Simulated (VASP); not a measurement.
Wanted: the native input for a VASP 6.6.1 run.

- Task: single point
- Functional: PBEsol
- Potentials or basis: VASP PAW PBE potentials, release 64 (Mg, Se)
- Cutoff: 600 eV
- k mesh: 6 × 6 × 6
- Occupations: gaussian, width 0.1 eV
- Spin: no spin polarisation
- Dipole correction: no
- Further INCAR settings: ALGO = Normal; EDIFF = 1e-06; NBANDS = 11

The structure of MgSe lies in POSCAR:

```
MgSe
1.0
    0.0000000000      2.9550000000      2.9550000000
    2.9550000000      0.0000000000      2.9550000000
    2.9550000000      2.9550000000      0.0000000000
Mg Se
1 1
Direct
    0.0000000000      0.0000000000      0.0000000000
    0.2500000000      0.2500000000      0.2500000000
```

These files were run (other wordings do the same):

INCAR

```
SYSTEM = MgSe
  PREC = Accurate
  ENCUT = 600
  EDIFF = 1E-6
  ISMEAR = 0
  SIGMA = 0.1
  LREAL = .FALSE.
  LASPH = .TRUE.
  NELM = 120
  ALGO = Normal
  ISIF = 2
  LWAVE = .FALSE.
  LCHARG = .FALSE.
  GGA = PS
  NBANDS = 11
  GGA_COMPAT = .FALSE.
```

KPOINTS

```
Automatic mesh
0
G
  6 6 6
  0 0 0
```

Potentials or basis: VASP PAW PBE potentials, release 64 (Mg, Se).

Run with:

```bash
$ cat potpaw_PBE.64/Mg/POTCAR potpaw_PBE.64/Se/POTCAR > POTCAR
$ mpirun -np 1 vasp_std > vasp.out
```

Results of the run:

The pressure is 0.7 GPa and the band gap on the k mesh is 2.58 eV.

Caveat: the PAW data sets were made with another functional, which shifts forces and pressure a little.

Run time: 8.5 s on 1 thread of AMD EPYC 9R45 96-Core Processor (Zen 5), with other jobs on the host, peak memory 0.18 GiB.
